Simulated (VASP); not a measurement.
A run of VASP 6.6.1 is set up as follows.

The input INCAR:

```
SYSTEM = K
  PREC = Accurate
  ENCUT = 500
  EDIFF = 1E-6
  ISMEAR = 0
  SIGMA = 0.1
  LREAL = .FALSE.
  LASPH = .TRUE.
  NELM = 120
  ALGO = Normal
  ISIF = 2
  LWAVE = .FALSE.
  LCHARG = .FALSE.
  GGA = PS
  NBANDS = 10
  GGA_COMPAT = .FALSE.
```

Contents of KPOINTS:

```
Automatic mesh
0
G
  12 12 12
  0 0 0
```

The input POSCAR:

```
K
1.0
   -2.6297710577      2.6297710577      2.6297710577
    2.6297710577     -2.6297710577      2.6297710577
    2.6297710577      2.6297710577     -2.6297710577
K
1
Direct
    0.0000000000      0.0000000000      0.0000000000
```

Potentials or basis: VASP PAW PBE potentials, release 64 (K_sv).

The run is started by

```sh
$ cat potpaw_PBE.64/K_sv/POTCAR > POTCAR
$ mpirun -np 1 vasp_std > vasp.out
```

(1) Estimate the pressure.

(2) Predict the band gap on the k mesh.

## Answers

(1) -0.1 GPa.

(2) zero (an odd number of electrons rules out a gap without spin polarisation).

Caveat: the cell differs from its parent crystal (Rb replaced by K, lengths x 0.954, strained); the PAW data sets were made with another functional, which shifts forces and pressure a little.

Time and hardware: the PBEsol single point behind this took 32 s of wall time on one MPI rank of Intel Xeon 8481C. The host was shared, so the time is rough.
